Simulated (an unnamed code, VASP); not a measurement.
**ZnO: VASP beside the unnamed code**

Contents of INCAR:

```
SYSTEM = ZnO
  PREC = Accurate
  ENCUT = 520
  EDIFF = 1E-6
  ISMEAR = 0
  SIGMA = 0.05
  LREAL = .FALSE.
  LASPH = .TRUE.
  NELM = 80
  ALGO = Normal
  ISIF = 2
  LWAVE = .FALSE.
  LCHARG = .TRUE.
  LELF = .TRUE.
  LVHAR = .TRUE.
  NBANDS = 26
```

Contents of KPOINTS:

```
Automatic mesh
0
G
  12 12 6
  0 0 0
```

The input POSCAR:

```
ZnO
1.0
    3.1064546507      0.0000000000      0.0000000000
   -1.5532273253      2.6902686432      0.0000000000
    0.0000000000      0.0000000000      5.4244911111
Zn O
2 2
Direct
    0.3333333333      0.6666666667      0.0018514197
    0.6666666667      0.3333333333      0.5018514197
    0.3333333333      0.6666666667      0.4254632686
    0.6666666667      0.3333333333      0.9254632686
```

Input for the unnamed code:

```yaml
crystal:
  lattice:
    - [3.1064546507, 0.0, 0.0]
    - [-1.5532273253, 2.6902686432, 0.0]
    - [0.0, 0.0, 5.4244911111]
  atoms:
    - { symbol: Zn, position: [0.3333333333, 0.6666666667, 0.0018514197] }
    - { symbol: Zn, position: [0.6666666667, 0.3333333333, 0.5018514197] }
    - { symbol: O, position: [0.3333333333, 0.6666666667, 0.4254632686] }
    - { symbol: O, position: [0.6666666667, 0.3333333333, 0.9254632686] }
basis:
  ecutwfc: 520.0
kpoints:
  mp_grid: { grid: [12, 12, 6] }
hamiltonian:
  xc: lda
  pseudopotentials: { kind: paw, paw: { folder: soft_1 } }
scf:
  occupations: { method: gaussian, width: 0.05 }
output:
  forces: true
  stress: true
  eigenvalues: true
```

Alike in both runs: task single point; functional LDA; k mesh 12 × 12 × 6; occupations gaussian, width 0.05 eV; no spin polarisation.

|  | VASP | unnamed code |
| --- | --- | --- |
| version | VASP 6.6.1 | unnamed code |
| potentials or method | VASP PAW LDA potentials, release 64 (Zn, O), cutoff 520 eV | scalar-relativistic, plane waves, PAW |
| valence electrons in the cell | 36 | 36 |

```tsv
	VASP	unnamed code	unnamed code less VASP
gap on the k mesh at the Fermi level (eV)	0.79	0.77	-0.020
least direct gap on the mesh (eV)	0.79	0.77	-0.020
pressure (GPa)	11.7	10.0	-1.68
traceless stress, the component that is largest in VASP (GPa)	-20.19	-18.94	+1.253
rms of the force components (eV/Å)	0.559	0.523	-0.0361
```

LDA's correlation is that of Perdew and Zunger in VASP and of Perdew and Wang (1992) in the unnamed code. Atom by atom the forces differ by 0.036 eV/Å (rms over components).

Time and hardware:

- unnamed code: 25 s of wall time on 1 thread of an Arm Neoverse N1, started by `dft run input.yaml --threads 1 --pin off --max-ram 2048MiB --backend cpu --events-out ev --progress --plain --runs-dir out`.

Each time is that of a single run on a host shared with other jobs, which can slow it. A time includes anything else that the run computed. The unnamed code was a development build.
